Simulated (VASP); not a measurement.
Wanted: the native input for a VASP 6.6.1 run.

| Quantity | Value |
| --- | --- |
| Task | single point |
| Functional | PBE |
| Dispersion | D3(BJ) |
| Potentials or basis | VASP PAW PBE potentials, release 64 (Hf_pv, S, Se) |
| Cutoff | 400 eV |
| k mesh | 9 × 9 × 1 |
| Occupations | gaussian, width 0.02 eV |
| Spin | no spin polarisation |
| Dipole correction | yes |
| Further INCAR settings | ALGO = Normal; EDIFF = 1e-06; NBANDS = 18; NELMDL = -8 |

The structure of HfSeS lies in POSCAR:

```
HfSeS
1.0
    3.5050000000      0.0000000000      0.0000000000
   -1.7525000000      3.0354190403      0.0000000000
    0.0000000000      0.0000000000     32.0000000000
Hf S Se
1 1 1
Direct
    0.0000000000      0.0000000000      0.5026027630
    0.3333333333      0.6666666667      0.5521988729
    0.3333333333      0.6666666667      0.4453863729
```

One way to write it, as run:

INCAR

```
SYSTEM = HfSeS
PREC = Accurate ; ENCUT = 400
EDIFF = 1E-6 ; ISMEAR = 0
SIGMA = 0.02 ; LREAL = .FALSE.
LASPH = .TRUE. ; NELM = 120
ALGO = Normal ; ISIF = 2
LWAVE = .FALSE. ; LCHARG = .TRUE.
LDIPOL = .TRUE. ; IDIPOL = 3
DIPOL = 0.5 0.5 0.500 ; GGA = PE
IVDW = 12 ; LELF = .TRUE.
LVHAR = .TRUE. ; LVACPOTAV = .TRUE.
NBANDS = 18 ; GGA_COMPAT = .FALSE.
NELMDL = -8
```

KPOINTS

```
Automatic mesh
0
G
  9 9 1
  0 0 0
```

Potentials or basis: VASP PAW PBE potentials, release 64 (Hf_pv, S, Se).

The run is started by

```console
$ cat potpaw_PBE.64/Hf_pv/POTCAR potpaw_PBE.64/S/POTCAR potpaw_PBE.64/Se/POTCAR > POTCAR
$ mpirun -np 1 vasp_std > vasp.out
```

Results of the run:

| Quantity | Value |
| --- | --- |
| Largest force | 1.032 eV/Å |
| Band gap on the k mesh | 0.45 eV (least direct gap 0.85 eV) |
| Dispersion energy per atom | -0.255 eV |

Caveat: semilocal functionals underestimate gaps, and a narrow one can read as zero; spin-orbit coupling is left out, which moves the levels of the heavy elements.

Run time: 2.1 min on 1 thread of Intel(R) Xeon(R) Processor (Emerald Rapids) (shared host), peak memory 0.34 GiB.
